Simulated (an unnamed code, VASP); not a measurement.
## One calculation of CsPdSe3, two programs

The input POSCAR:

```
CsPdSe3
1.0
    0.0000000000      7.4332430400      0.0000000000
    7.4332430400      0.0000000000      0.0000000000
    3.7166220200      3.7166220200     -5.4250832000
Pd Se Cs
2 6 2
Direct
    0.0000000000      0.0000000000      0.0000000000
    0.5000000000      0.5000000000      0.0000000000
    0.2258000000      0.2258000000      0.0000000000
    0.2258000000      0.7742000000      0.0000000000
    0.7742000000      0.7742000000      0.0000000000
    0.7742000000      0.2258000000      0.0000000000
    0.7139000000      0.7139000000      0.5722000000
    0.2861000000      0.2861000000      0.4278000000
    0.7500000000      0.2500000000      0.5000000000
    0.2500000000      0.7500000000      0.5000000000
```

Contents of INCAR.step1:

```
SYSTEM = CsPdSe3
PREC = Accurate ; ENCUT = 520
ISMEAR = -1 ; SIGMA = 0.1
LREAL = .False. ; LASPH = .True.
NELM = 100 ; NBANDS = 48
GGA = PE ; ALGO = Normal
EDIFF = 1E-4 ; LWAVE = .True.
LCHARG = .False.
```

Contents of INCAR.step2:

```
SYSTEM = CsPdSe3
PREC = Accurate ; ENCUT = 520
EDIFF = 1E-6 ; ISMEAR = -1
SIGMA = 0.1 ; LREAL = .False.
LASPH = .True. ; NELM = 100
ALGO = Normal ; ISIF = 2
LWAVE = .False. ; LCHARG = .False.
METAGGA = R2SCAN ; LMIXTAU = .True.
NBANDS = 48 ; ISTART = 1
```

Contents of KPOINTS:

```
regular mesh
0
Gamma
  4 4 4
  0 0 0
```

Input for the unnamed code:

```yaml
crystal:
  lattice:
    - [0.0, 7.43324304, 0.0]
    - [7.43324304, 0.0, 0.0]
    - [3.71662202, 3.71662202, -5.4250832]
  atoms:
    - { symbol: Pd, position: [0.0, 0.0, 0.0] }
    - { symbol: Pd, position: [0.5, 0.5, 0.0] }
    - { symbol: Se, position: [0.2258, 0.2258, 0.0] }
    - { symbol: Se, position: [0.2258, 0.7742, 0.0] }
    - { symbol: Se, position: [0.7742, 0.7742, 0.0] }
    - { symbol: Se, position: [0.7742, 0.2258, 0.0] }
    - { symbol: Se, position: [0.7139, 0.7139, 0.5722] }
    - { symbol: Se, position: [0.2861, 0.2861, 0.4278] }
    - { symbol: Cs, position: [0.75, 0.25, 0.5] }
    - { symbol: Cs, position: [0.25, 0.75, 0.5] }
  symmetry: { tolerance: 0.0003 }
kpoints:
  mp_grid: { grid: [4, 4, 4], shift: [0, 0, 0] }
magnetization:
  spin_polarized: false
scf:
  occupations: { method: fermi_dirac }
hamiltonian:
  pseudopotentials: { kind: paw }
  xc: r2scan
basis:
  ecutwfc: 500
output:
  forces: true
  stress: true
  eigenvalues: true
  write_density: true
  write_potential: true
  elf: true
  volumetric_format: npy
```

Alike in both runs: task single point; functional r2SCAN; k mesh 4 × 4 × 4; no spin polarisation.

```csv
,VASP,unnamed code
version,VASP 6.6.1,unnamed code
potentials or method,"VASP PAW PBE potentials, release 64 (Pd, Se, Cs_sv), cutoff 520 eV",PAW plane waves
occupations,"fermi-dirac, width 0.1 eV",fermi-dirac
valence electrons in the cell,74,150
```

```csv
,VASP,unnamed code,unnamed code less VASP
gap on the k mesh at the Fermi level (eV),none,none,-
pressure (GPa),0.2,0.2,-0.05
"traceless stress, the component that is largest in VASP (GPa)",0.66,0.68,+0.021
rms of the force components (eV/Å),0.459,0.463,+0.0034
```

VASP's potentials were made for PBE, not for r2SCAN. Atom by atom the forces differ by 0.006 eV/Å (rms over components). A gap of «none» marks a metal or a gap that the smearing closes. VASP's potentials hold 74 valence electrons a cell and the unnamed code's 150, so a difference there can come from the potentials and not from the codes. The unnamed code's warnings: structure snapped to symmetry.

Neither program's run includes spin-orbit coupling.

Run times:

|  | unnamed code | VASP |
| --- | --- | --- |
| wall time | 57 s | not given |
| run on | 1 thread | 1 core |
| processor | Arm Neoverse V2 | Intel Xeon 6975P-C (Granite Rapids) |
| launch command | `dft run input.yaml --threads 1 --pin off --max-ram 2560MiB --backend cpu --events-out ev --progress --plain --runs-dir out` | `mpirun -np 1 vasp_std > vasp.out` |

Each run was timed once on a host shared with other jobs, which can slow it. A time includes anything else that the run computed. The unnamed code was a development build.
